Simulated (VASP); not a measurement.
Set up this calculation in VASP 6.6.1, as the native input.

```
Task                               : single point
Functional                         : B3LYP5
Potentials or basis                : VASP PAW PBE potentials, release 64 (Ru_sv)
Cutoff                             : 420 eV
k mesh                             : 6 × 6 × 3
Occupations                        : fermi-dirac, width 0.05 eV
Spin                               : no spin polarisation
Dipole correction                  : no
Grid for exact exchange (PRECFOCK) : Normal
Further INCAR settings             : ALGO = Normal; EDIFF = 1e-06; NBANDS = 23
Share of exact exchange            : 0.2
```

Ru:

```
Ru
1.0
     2.65056    0.00000    0.00000
    -1.32528    2.29546    0.00000
     0.00000    0.00000    4.19449
Ru
2
Direct
  0.66667 0.33333 0.75000
  0.33333 0.66667 0.25000
```

The input as run:

POSCAR

```
Ru
1.0
    2.6505640930      0.0000000000      0.0000000000
   -1.3252820465      2.2954558389      0.0000000000
    0.0000000000      0.0000000000      4.1944897589
Ru
2
Direct
    0.6666666667      0.3333333333      0.7500000000
    0.3333333333      0.6666666667      0.2500000000
```

INCAR.step1

```
SYSTEM = Ru
PREC = Accurate
ENCUT = 420
EDIFF = 1E-5
ISMEAR = -1
SIGMA = 0.05
LREAL = .False.
LASPH = .True.
NELM = 120
ALGO = Normal
ISIF = 2
LWAVE = .True.
LCHARG = .False.
GGA = PE
NBANDS = 23
GGA_COMPAT = .False.
```

INCAR.step2

```
SYSTEM = Ru
PREC = Accurate
ENCUT = 420
EDIFF = 1E-6
ISMEAR = -1
SIGMA = 0.05
LREAL = .False.
LASPH = .True.
NELM = 120
ALGO = Normal
ISIF = 2
LWAVE = .False.
LCHARG = .False.
GGA = B5
LHFCALC = .True.
AEXX = 0.2
AGGAX = 0.72
AGGAC = 0.81
ALDAC = 0.19
PRECFOCK = Normal
ISTART = 1
NBANDS = 23
GGA_COMPAT = .False.
```

KPOINTS

```
Automatic mesh
0
Gamma
  6 6 3
  0 0 0
```

Potentials or basis: VASP PAW PBE potentials, release 64 (Ru_sv).

Run with:

```sh
$ cat potpaw_PBE.64/Ru_sv/POTCAR > POTCAR
$ cp INCAR.step1 INCAR
$ mpirun -np 1 vasp_std > vasp.out
$ cp INCAR.step2 INCAR
$ mpirun -np 1 vasp_std > vasp.out
```

Results of the run:

| Property | Result |
| --- | --- |
| Pressure | 30.1 GPa |
| Band gap on the k mesh | zero (bands 16 and 17 overlap by 4.57 eV) |

Caveat: the k points lie up to 0.50 Å⁻¹ apart, too coarse for converged energies and pressures of a metal; the PAW data sets were made with another functional, which shifts forces and pressure a little.

Wall time 13 min on 1 thread of Intel(R) Xeon(R) Platinum 8488C (Sapphire Rapids), on a shared host, peak memory 0.13 GiB.
